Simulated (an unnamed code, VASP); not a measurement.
**One calculation of Tl, two programs**

```
Tl
1.0
     3.40140    0.00000    0.00000
    -1.70070    2.94570    0.00000
     0.00000    0.00000    5.44300
Tl
2
Direct
  0.33333 0.66667 0.25000
  0.66667 0.33333 0.75000
```

Alike in both runs: task single point; functional LDA; k mesh 11 × 11 × 6; occupations fermi-dirac, width 0.2 eV; no spin polarisation.

```csv
,VASP,unnamed code
version,VASP 6.6.1,unnamed code
potentials or method,"VASP PAW LDA potentials, release 64 (Tl_d), cutoff 520 eV","plane waves (420 eV) with PAW, scalar-relativistic"
valence electrons in the cell,26,26
```

VASP gave:

| Item | Value |
| --- | --- |
| pressure (GPa) | 0.2 |
| traceless stress, the component that is largest in VASP (GPa) | -0.04 |

Estimate the unnamed code's values.

pressure (GPa): 0.1; traceless stress, the component that is largest in VASP (GPa): -0.07.

LDA's correlation is that of Perdew and Zunger in VASP and of Perdew and Wang (1992) in the unnamed code.

Spin-orbit coupling is off throughout.

Run times:

|  | VASP | unnamed code |
| --- | --- | --- |
| wall time | not given | 1.4 s |
| run on | 1 core | 2 threads |
| processor | Intel Xeon Platinum 8259CL (Skylake/Cascade Lake) | Arm Neoverse V1 |
| launch command | `mpirun -np 1 vasp_std > vasp.out` | `dft run input.yaml --threads 2 --pin off --max-ram 5120MiB --backend cpu --events-out ev --progress --plain --runs-dir out` |

Each run was timed once on a shared host, so it is rough. A time includes anything else that the run computed. The unnamed code was a development build. These times show the scale of the cost.
